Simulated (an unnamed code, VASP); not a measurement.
## CoSi in VASP and in the unnamed code

File INCAR:

```
PREC = Accurate
ENCUT = 520
EDIFF = 1E-6
ISMEAR = 0
SIGMA = 0.15
LREAL = False
LASPH = True
NELM = 60
ALGO = Fast
ISIF = 2
LWAVE = False
LCHARG = False
GGA = PE
NBANDS = 36
```

File KPOINTS:

```
Automatic mesh
0
Gamma
  10 10 10
```

Contents of POSCAR:

```
CoSi
1.0
    4.4308490675      0.0000000000      0.0000000000
    0.0000000000      4.4308490675      0.0000000000
    0.0000000000      0.0000000000      4.4308490675
Co Si
4 4
Direct
    0.1587006642      0.1587006642      0.1587006642
    0.3412993358      0.8412993358      0.6587006642
    0.6587006642      0.3412993358      0.8412993358
    0.8412993358      0.6587006642      0.3412993358
    0.8443161812      0.8443161812      0.8443161812
    0.6556838188      0.1556838188      0.3443161812
    0.3443161812      0.6556838188      0.1556838188
    0.1556838188      0.3443161812      0.6556838188
```

Input for the unnamed code:

```yaml
crystal:
  lattice:
    - [4.4308490675, 0.0, 0.0]
    - [0.0, 4.4308490675, 0.0]
    - [0.0, 0.0, 4.4308490675]
  atoms:
    - { symbol: Co, position: [0.1587006642, 0.1587006642, 0.1587006642] }
    - { symbol: Co, position: [0.3412993358, 0.8412993358, 0.6587006642] }
    - { symbol: Co, position: [0.6587006642, 0.3412993358, 0.8412993358] }
    - { symbol: Co, position: [0.8412993358, 0.6587006642, 0.3412993358] }
    - { symbol: Si, position: [0.8443161812, 0.8443161812, 0.8443161812] }
    - { symbol: Si, position: [0.6556838188, 0.1556838188, 0.3443161812] }
    - { symbol: Si, position: [0.3443161812, 0.6556838188, 0.1556838188] }
    - { symbol: Si, position: [0.1556838188, 0.3443161812, 0.6556838188] }
basis:
  ecutwfc: 420
kpoints:
  mp_grid: { grid: [10, 10, 10] }
hamiltonian:
  xc: pbe
scf:
  occupations: { method: gaussian, width: 0.15 }
output:
  forces: true
  stress: true
  eigenvalues: true
```

Change from the starting cell: mode 4 (185.2 1/cm) frozen in, largest displacement +0.105 Å.

Alike in both runs: task single point; functional PBE; k mesh 10 × 10 × 10; occupations gaussian, width 0.15 eV; no spin polarisation.

```csv
,VASP,unnamed code
version,VASP 6.6.1,unnamed code
potentials or method,"VASP PAW PBE potentials, release 64 (Co, Si)","scalar-relativistic, plane waves, PAW"
plane-wave cutoff (eV),520,420
valence electrons in the cell,52,84
```

VASP gave:

| Quantity | Value |
| --- | --- |
| gap on the k mesh at the Fermi level (eV) | none |
| pressure (GPa) | -0.3 |
| rms of the force components (eV/Å) | 0.374 |

**Question.** Estimate the unnamed code's values.

**Answer.** gap on the k mesh at the Fermi level (eV): none; pressure (GPa): -0.1; rms of the force components (eV/Å): 0.370.

Atom by atom the forces differ by 0.004 eV/Å (rms over components). A gap of «none» marks a metal or a gap that the smearing closes. VASP's potentials hold 52 valence electrons a cell and the unnamed code's 84, so a difference there can come from the potentials and not from the codes.

Run times:

- unnamed code: 15 s of wall time on 2 threads of an Intel Xeon at 2.7 GHz, started by `dft run input.yaml --threads 2 --pin off --max-ram 5120MiB --backend cpu --events-out ev --progress --plain --runs-dir out`.

Each time is that of a single run on a shared host, so it is rough. A run may also have computed things that aren't shown. The unnamed code was a development build. These times show the scale of the cost.
